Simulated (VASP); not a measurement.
The system is Al.

```xyz
1
Lattice="-1.6052 1.6052 1.6052 1.6052 -1.6052 1.6052 1.6052 1.6052 -1.6052" Properties=species:S:1:pos:R:3 pbc="T T T"
Al    0.0000    0.0000    0.0000
```

This isn't the form of Al at room conditions, which is fcc.

Base run:

| Property | Result |
| --- | --- |
| Program | VASP 6.6.1 |
| Functional | PBEsol |
| Dispersion | D3(BJ) |
| Potentials or basis | VASP PAW PBE potentials, release 64 (Al) |
| Cutoff | 500 eV |
| k mesh | 17 × 17 × 17 |
| Occupations | fermi-dirac, width 0.05 eV |
| Spin | no spin polarisation |

Its results: band gap on the k mesh zero (an odd number of electrons rules out a gap without spin polarisation); pressure -3.1 GPa.

Q: The run is repeated on the same cell with these changes: functional from PBEsol to revPBE; dispersion from D3(BJ) to none. What comes out?

A: Band gap on the k mesh zero (an odd number of electrons rules out a gap without spin polarisation); pressure 2.4 GPa.

Several settings changed at once.

Caveats: the PAW data sets were made with another functional, which shifts forces and pressure a little; the cell stands under tension (at least some runs).

Wall time of the runs: PBEsol+D3(BJ) single point, 7.9 s on one MPI rank of Intel Xeon 8481C; revPBE single point, 8.3 s on one MPI rank of Intel Xeon (Emerald Rapids). Launch command: `mpirun -np 1 vasp_std > vasp.out`. This isn't a like-for-like benchmark. The hosts were shared, so the times are rough.
